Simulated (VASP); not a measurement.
# TePb4Se3 (I4/mmm) in VASP: further runs

The runs below take TePb4Se3 through single point, relaxation of cell and atoms, with PBE.

Everything below comes from runs of VASP 6.6.1. Logs are shortened: lines on timing, memory, paths and dates and some standing lists are left out, and cuts for length are marked.

### Step 1. The cell of the first run

It takes space group I4/mmm (No. 139, tetragonal). The conventional cell has a = 6.243 Å, b = 6.243 Å, c = 12.486 Å, α = 90.00°, β = 90.00°, γ = 90.00°. Within 4.1 Å of Te (site symmetry 4/mmm) lie 6 Pb at 3.12 Å. Pb (site symmetry mmm) has 2 Te at 3.12 Å and 4 Se at 3.12 Å within 4.1 Å. Within 4.1 Å of Pb (site symmetry 4mm) lie 5 Se at 3.12 Å and 1 Te at 3.12 Å. Within 4.1 Å of Se (site symmetry -4m2) lie 6 Pb at 3.12 Å. Se (site symmetry 4/mmm) has 6 Pb at 3.12 Å within 4.1 Å.

### Step 2. Single point, PBE

File INCAR:

```
PREC = Accurate ; ENCUT = 520
EDIFF = 1E-6 ; ISMEAR = 0
SIGMA = 0.1 ; LREAL = F
LASPH = T ; NELM = 100
ALGO = Normal ; ISIF = 2
LWAVE = F ; LCHARG = F
GGA = PE ; NBANDS = 50
```

File KPOINTS:

```
Automatic mesh
0
Gamma
  4 4 4
```

File POSCAR:

```
TePb4Se3
1.0
   -3.1214129900      3.1214129900      6.2428259800
    3.1214129900     -3.1214129900      6.2428259800
    3.1214129900      3.1214129900     -6.2428259800
Te Pb Se
1 4 3
Direct
    0.5000000000      0.5000000000      0.0000000000
    0.0000000000      0.5000000000      0.5000000000
    0.7500000000      0.7500000000      0.0000000000
    0.5000000000      0.0000000000      0.5000000000
    0.2500000000      0.2500000000      0.0000000000
    0.7500000000      0.2500000000      0.5000000000
    0.2500000000      0.7500000000      0.5000000000
    0.0000000000      0.0000000000      0.0000000000
```

Potentials or basis: VASP PAW PBE potentials, release 64 (Te, Pb_d, Se).

The run is started by

```console
$ cat potpaw_PBE.64/Te/POTCAR potpaw_PBE.64/Pb_d/POTCAR potpaw_PBE.64/Se/POTCAR > POTCAR
$ mpirun -np 1 vasp_std > vasp.out
```

OUTCAR:

```text
PREC = Accurate
   ENCUT = 520
   EDIFF = 1E-6
   ISMEAR = 0
   LREAL = F
   LASPH = T
   NELM = 100
   ISIF = 2
   GGA = PE

 ion  position               nearest neighbor table
   1  0.500  0.500  0.000-   2 3.12   3 3.12   4 3.12   5 3.12   4 3.12   2 3.12
   2  0.000  0.500  0.500-   1 3.12   6 3.12   7 3.12   8 3.12   8 3.12   1 3.12
   3  0.750  0.750  0.000-   1 3.12   6 3.12   7 3.12   8 3.12   6 3.12   7 3.12
   4  0.500  0.000  0.500-   1 3.12   6 3.12   7 3.12   8 3.12   1 3.12   8 3.12
   5  0.250  0.250  0.000-   1 3.12   6 3.12   7 3.12   8 3.12   7 3.12   6 3.12
   6  0.750  0.250  0.500-   2 3.12   3 3.12   4 3.12   5 3.12   3 3.12   5 3.12
   7  0.250  0.750  0.500-   2 3.12   3 3.12   4 3.12   5 3.12   5 3.12   3 3.12
   8  0.000  0.000  0.000-   2 3.12   3 3.12   4 3.12   5 3.12   2 3.12   4 3.12

  LATTYP: Found a body centered tetragonal cell.
 ALAT       =     6.2428259800
 C/A-ratio  =     2.0000000000

  Lattice vectors:

 A1 = (  -3.1214129900,   3.1214129900,   6.2428259800)
 A2 = (   3.1214129900,  -3.1214129900,   6.2428259800)
 A3 = (   3.1214129900,   3.1214129900,  -6.2428259800)

Analysis of symmetry for initial positions (statically):
=====================================================================
 Subroutine PRICEL returns:
 Original cell was already a primitive cell.

 Routine SETGRP: Setting up the symmetry group for a
 body centered tetragonal supercell.

 Subroutine GETGRP returns: Found 16 space group operations
 (whereof 16 operations were pure point group operations)
 out of a pool of 16 trial point group operations.

The static configuration has the point symmetry D_4h.

Analysis of symmetry for dynamics (positions and initial velocities):
=====================================================================
 Subroutine PRICEL returns:
 Original cell was already a primitive cell.

 Routine SETGRP: Setting up the symmetry group for a
 body centered tetragonal supercell.

 Subroutine GETGRP returns: Found 16 space group operations
 (whereof 16 operations were pure point group operations)
 out of a pool of 16 trial point group operations.

The dynamic configuration has the point symmetry D_4h.

 Subroutine INISYM returns: Found 16 space group operations
 (whereof 16 operations are pure point group operations),
 and found     1 'primitive' translations

[... 100 lines left out ...]
   ISIF   =      2    stress and relaxation
   ISYM   =      2    0-nonsym 1-usesym 2-fastsym
   POTIM  = 0.5000    time-step for ionic-motion
   TEBEG  =    0.0;   TEEND  =   0.0 temperature during run
   PSTRESS=    0.0 pullay stress
   NELECT =      80.0000    total number of electrons
   NUPDOWN=      -1.0000    fix difference up-down
   EMIN   =  10.00;   EMAX   =-10.00  energy-range for DOS
   EFERMI =   0.00;   METHOD = LEGACY
   ISMEAR =     0;   SIGMA  =   0.10  broadening in eV -4-tet -1-fermi 0-gaus
   EFERMI_NEDOS =   21; number of points for ismear=-14 and -15
   IALGO  =     38    algorithm
   IMIX   =      4    mixing-type and parameters
     AMIX     =   0.40;   BMIX     =  1.00
     AMIX_MAG =   1.60;   BMIX_MAG =  1.00
  volume/ion in A,a.u.               =      30.41       205.23
  Fermi-wavevector in a.u.,A,eV,Ry     =   1.129944  2.135285 17.371558  1.276774
  Thomas-Fermi vector in A             =   2.266639
   LORBIT       =      0    0 simple, 1 ext, 2 COOP (PROOUT), +10 PAW based schemes
   GGA     = PE    functional components
   LHFCALC =     F    Hartree Fock is set to
   AEXX    =    0.0000 exact exchange contribution
   IVDW    =     0    specifies the selected vdW correction
   LEPSILON=     F    determine dielectric tensor
   LRPA    =     F    only Hartree local field effects (RPA)
 non-spin polarized calculation
 Gauss-broadening in eV      SIGMA  =   0.10
  energy-cutoff  :      520.00
  volume of cell :      243.30
 maximum number of plane-waves:      6592
 NGX is ok and might be reduce to    60

 number of electron      79.9999997 magnetization

 Free energy of the ion-electron system (eV)
  ---------------------------------------------------
  ext. energy  EPLUGINS =         0.00000000
  ---------------------------------------------------
  free energy    TOTEN  =       -31.83536471 eV

  energy without entropy =      -31.83417286  energy(sigma->0) =      -31.83476878

 E-fermi :   5.1759     XC(G=0):  -9.3918

 val. band max:        5.0681112306   @ k =   0.5000   0.5000   0.0000
 cond. band min:       5.2811372627   @ k =   0.5000   0.5000   0.0000
 fundamental gap:      0.2130260321
 Fermi energy:         5.1758524661

 k-point     1 :       0.0000    0.0000    0.0000
  band No.  band energies     occupation
      1     -11.8651      2.00000
      2     -11.8317      2.00000
      3     -11.8183      2.00000
      4     -11.7756      2.00000
      5     -11.7728      2.00000
      6     -11.7670      2.00000
[... 678 lines left out ...]
     49       9.6605      0.00000
     50       9.6607      0.00000

------------------------ aborting loop because EDIFF is reached ----------------------------------------

  FORCE on cell =-STRESS in cart. coord.  units (eV):
  Direction    XX          YY          ZZ          XY          YZ          ZX
  --------------------------------------------------------------------------------------
  -------------------------------------------------------------------------------------
  Total        2.7860820      2.7860820      2.1377464      0.0000000     -0.0000000      0.0000000
  in kB       18.3468198     18.3468198     14.0774202      0.0000000     -0.0000000      0.0000000
  external PRESSURE =      16.9236866 kB  Pullay stress =       0.0000000 kB

 VOLUME and BASIS-vectors are now :
 -----------------------------------------------------------------------------
  energy-cutoff  :      520.00
  volume of cell :      243.30
      direct lattice vectors                 reciprocal lattice vectors
    -3.121412990  3.121412990  6.242825980     0.000000000  0.160183866  0.080091933
     3.121412990 -3.121412990  6.242825980     0.160183866  0.000000000  0.080091933
     3.121412990  3.121412990 -6.242825980     0.160183866  0.160183866  0.000000000

 POSITION                                       TOTAL-FORCE (eV/Angst)
 -----------------------------------------------------------------------------------
      0.00000      0.00000      6.24283         0.000000      0.000000     -0.000000
      3.12141      0.00000      0.00000         0.000000      0.000000     -0.000000
      0.00000      0.00000      9.36424         0.000000      0.000000      0.426825
      0.00000      3.12141      0.00000         0.000000      0.000000     -0.000000
      0.00000      0.00000      3.12141        -0.000000     -0.000000     -0.426825
     -0.00000      3.12141      3.12141         0.000000      0.000000     -0.000000
      3.12141     -0.00000      3.12141         0.000000      0.000000      0.000000
      0.00000      0.00000      0.00000         0.000000      0.000000     -0.000000
 -----------------------------------------------------------------------------------
    total drift:                                0.000000     -0.000000      0.000000

  FREE ENERGIE OF THE ION-ELECTRON SYSTEM (eV)
  ---------------------------------------------------
  free  energy   TOTEN  =       -31.8353647089 eV

  energy  without entropy=      -31.8341728564  energy(sigma->0) =      -31.83476878
```

Run time: 2.2 min. Hardware: 1 thread of Intel Xeon 6975P-C (Granite Rapids), shared host; peak memory 0.55 GiB.

Results:

- Free energy: -31.8354 eV
- Pressure: 1.7 GPa
- Largest force: 0.427 eV/Å
- Band gap on the k mesh: 0.21 eV

Forces on the atoms (eV/Å):
```
Te   0.000  0.000  0.000
Pb   0.000  0.000  0.000
Pb   0.000  0.000  0.427
Pb   0.000  0.000  0.000
Pb   0.000  0.000 -0.427
Se   0.000  0.000  0.000
Se   0.000  0.000  0.000
Se   0.000  0.000  0.000
```

Stress tensor (GPa, compression positive):
```
1.83 0.00 0.00
0.00 1.83 0.00
0.00 0.00 1.41
```

Caveat: spin-orbit coupling is left out, which moves the levels of the heavy elements. A k mesh can miss the band edges.

### Step 3. Single point, PBE

This run uses another cell than the first one, of 31.58 Å³/atom.

File INCAR:

```
SYSTEM = TePb4Se3
ALGO = Normal
EDIFF = 1E-7
ENCUT = 520
GGA = PE
ISIF = 2
ISMEAR = 0
LASPH = .TRUE.
LCHARG = .TRUE.
LELF = .TRUE.
LREAL = .FALSE.
LVHAR = .TRUE.
LWAVE = .FALSE.
NBANDS = 50
NELM = 80
PREC = Accurate
SIGMA = 0.1
```

File KPOINTS:

```
k-points
0
G
  4 4 4
  0 0 0
```

File POSCAR:

```
TePb4Se3
1.0
   -3.1659550646      3.1659550646      6.3003736787
    3.1659550646     -3.1659550646      6.3003736787
    3.1659550646      3.1659550646     -6.3003736787
Te Pb Se
1 4 3
Direct
    0.5000000000      0.5000000000      0.0000000000
    0.0000000000      0.5000000000      0.5000000000
    0.7584665955      0.7584665955      0.0000000000
    0.5000000000      0.0000000000      0.5000000000
    0.2415334045      0.2415334045      0.0000000000
    0.7500000000      0.2500000000      0.5000000000
    0.2500000000      0.7500000000      0.5000000000
    0.0000000000      0.0000000000      0.0000000000
```

Potentials or basis: VASP PAW PBE potentials, release 64 (Te, Pb_d, Se).

The run is started by

```console
$ cat potpaw_PBE.64/Te/POTCAR potpaw_PBE.64/Pb_d/POTCAR potpaw_PBE.64/Se/POTCAR > POTCAR
$ mpirun -np 1 vasp_std > vasp.out
```

OUTCAR:

```text
SYSTEM = TePb4Se3
   EDIFF = 1E-7
   ENCUT = 520
   GGA = PE
   ISIF = 2
   ISMEAR = 0
   LASPH = .TRUE.
   LREAL = .FALSE.
   NELM = 80
   PREC = Accurate

 ion  position               nearest neighbor table
   1  0.500  0.500  0.000-   2 3.17   4 3.17   4 3.17   2 3.17   3 3.26   5 3.26
   2  0.000  0.500  0.500-   6 3.15   7 3.15   1 3.17   8 3.17   8 3.17   1 3.17
   3  0.758  0.758  0.000-   8 3.04   7 3.17   6 3.17   6 3.17   7 3.17   1 3.26
   4  0.500  0.000  0.500-   6 3.15   7 3.15   1 3.17   8 3.17   1 3.17   8 3.17
   5  0.242  0.242  0.000-   8 3.04   7 3.17   6 3.17   6 3.17   7 3.17   1 3.26
   6  0.750  0.250  0.500-   2 3.15   4 3.15   3 3.17   5 3.17   3 3.17   5 3.17
   7  0.250  0.750  0.500-   2 3.15   4 3.15   3 3.17   5 3.17   3 3.17   5 3.17
[... 891 lines left out ...]
  external PRESSURE =      -1.2364331 kB  Pullay stress =       0.0000000 kB

 VOLUME and BASIS-vectors are now :
 -----------------------------------------------------------------------------
  energy-cutoff  :      520.00
  volume of cell :      252.60
      direct lattice vectors                 reciprocal lattice vectors
    -3.165955065  3.165955065  6.300373679     0.000000000  0.157930226  0.079360372
     3.165955065 -3.165955065  6.300373679     0.157930226  0.000000000  0.079360372
     3.165955065  3.165955065 -6.300373679     0.157930226  0.157930226  0.000000000

 POSITION                                       TOTAL-FORCE (eV/Angst)
 -----------------------------------------------------------------------------------
      0.00000      0.00000      6.30037        -0.000000     -0.000000      0.000000
      3.16596      0.00000      0.00000        -0.000000     -0.000000      0.000000
      0.00000      0.00000      9.55725        -0.000000     -0.000000     -0.014868
      0.00000      3.16596      0.00000        -0.000000     -0.000000      0.000000
      0.00000      0.00000      3.04350         0.000000      0.000000      0.014868
      0.00000      3.16596      3.15019        -0.000000     -0.000000      0.000000
      3.16596      0.00000      3.15019        -0.000000     -0.000000     -0.000000
      0.00000      0.00000      0.00000        -0.000000     -0.000000      0.000000
 -----------------------------------------------------------------------------------
    total drift:                                0.000000     -0.000000      0.000000

  FREE ENERGIE OF THE ION-ELECTRON SYSTEM (eV)
  ---------------------------------------------------
  free  energy   TOTEN  =       -31.9243914358 eV

  energy  without entropy=      -31.9240280848  energy(sigma->0) =      -31.92420976
```

stdout:

```text
POSCAR found type information on POSCAR TePbSe
 POSCAR found :  3 types and       8 ions
 scaLAPACK will be used
 LDA part: xc-table for (Slater+PW92), standard interpolation
 POSCAR, INCAR and KPOINTS ok, starting setup
 FFT: planning ... GRIDC
 FFT: planning ... GRID_SOFT
 FFT: planning ... GRID
 WAVECAR not read
 entering main loop
```

It took 3.1 min on 1 thread of Intel Xeon 6975P-C (Granite Rapids), shared host; peak memory 0.55 GiB.

Results:

```
Free energy            : -31.9244 eV
Pressure               : -0.1 GPa
Largest force          : 0.015 eV/Å
Band gap on the k mesh : 0.30 eV
```

Forces on the atoms (eV/Å):
```
Te   0.000  0.000  0.000
Pb   0.000  0.000  0.000
Pb   0.000  0.000 -0.015
Pb   0.000  0.000  0.000
Pb   0.000  0.000  0.015
Se   0.000  0.000  0.000
Se   0.000  0.000  0.000
Se   0.000  0.000  0.000
```

Caveat: spin-orbit coupling is left out, which moves the levels of the heavy elements. A k mesh can miss the band edges.

[end of part 1 of 2]
